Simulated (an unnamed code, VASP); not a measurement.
Two plane-wave programs on Al3Ni2

File POSCAR:

```
Al3Ni2
1.0
    4.1068893962      0.0000000000      0.0000000000
   -2.0534446981      3.5566705477      0.0000000000
    0.0000000000      0.0000000000      4.8615270261
Al Ni
3 2
Direct
    0.0000000000      0.0000000000      0.0000000000
    0.3333333333      0.6666666667      0.6484376367
    0.6666666667      0.3333333333      0.3515623633
    0.3333333333      0.6666666667      0.1462123368
    0.6666666667      0.3333333333      0.8537876632
```

File INCAR.step1:

```
ALGO = Normal
EDIFF = 1E-4
ENCUT = 520
GGA = PE
ISMEAR = 0
LASPH = True
LCHARG = False
LREAL = False
LWAVE = True
NBANDS = 22
NELM = 100
PREC = Accurate
SIGMA = 0.15
```

File INCAR.step2:

```
ALGO = Normal
EDIFF = 1E-6
ENCUT = 520
ISIF = 2
ISMEAR = 0
ISTART = 1
LASPH = True
LCHARG = False
LMIXTAU = True
LREAL = False
LWAVE = False
METAGGA = R2SCAN
NBANDS = 22
NELM = 100
PREC = Accurate
SIGMA = 0.15
```

Contents of KPOINTS:

```
k-points
0
Gamma
  12 12 10
```

Input for the unnamed code:

```yaml
crystal:
  lattice:
    - [4.1068893962, 0.0, 0.0]
    - [-2.0534446981, 3.5566705477, 0.0]
    - [0.0, 0.0, 4.8615270261]
  atoms:
    - { symbol: Al, position: [0.0, 0.0, 0.0] }
    - { symbol: Al, position: [0.3333333333, 0.6666666667, 0.6484376367] }
    - { symbol: Al, position: [0.6666666667, 0.3333333333, 0.3515623633] }
    - { symbol: Ni, position: [0.3333333333, 0.6666666667, 0.1462123368] }
    - { symbol: Ni, position: [0.6666666667, 0.3333333333, 0.8537876632] }
basis:
  ecutwfc: 500
kpoints:
  mp_grid: { grid: [12, 12, 10] }
hamiltonian:
  xc: r2scan
scf:
  occupations: { method: gaussian, width: 0.15 }
output:
  forces: true
  stress: true
  eigenvalues: true
```

Change from the starting cell: strain +0.0250 x Voigt [1, 1, 0, 0, 0, 0], atoms carried along.

Alike in both runs: task single point; functional r2SCAN; k mesh 12 × 12 × 10; occupations gaussian, width 0.15 eV; no spin polarisation.

|  | VASP | unnamed code |
| --- | --- | --- |
| version | VASP 6.6.1 | unnamed code |
| potentials or method | VASP PAW PBE potentials, release 64 (Al, Ni) | scalar-relativistic, plane waves, PAW |
| plane-wave cutoff (eV) | 520 | 500 |
| valence electrons in the cell | 29 | 45 |

|  | VASP | unnamed code | unnamed code less VASP |
| --- | --- | --- | --- |
| gap on the k mesh at the Fermi level (eV) | none | none | - |
| pressure (GPa) | -6.4 | -6.3 | +0.16 |
| traceless stress, the component that is largest in VASP (GPa) | 3.26 | 3.27 | +0.007 |
| rms of the force components (eV/Å) | 0.025 | 0.031 | +0.0067 |

VASP's potentials were made for PBE, not for r2SCAN. Atom by atom the forces differ by 0.008 eV/Å (rms over components). A gap of «none» marks a metal or a gap that the smearing closes. VASP's potentials hold 29 valence electrons a cell and the unnamed code's 45, so a difference there can come from the potentials and not from the codes.

How long it took:

|  | unnamed code | VASP |
| --- | --- | --- |
| wall time | 76 s | not given |
| run on | 1 thread | 1 core |
| processor | Intel Xeon at 2.5 GHz (Skylake/Cascade Lake) | AMD EPYC 7R43 (Zen 3) |
| launch command | `dft run input.yaml --threads 1 --pin off --max-ram 2560MiB --backend cpu --events-out ev --progress --plain --runs-dir out` | `mpirun -np 1 vasp_std > vasp.out` |

Each time is that of a single run on a shared host, so it is rough. A run may also have computed things that aren't shown. The unnamed code was a development build. These times show the scale of the cost.
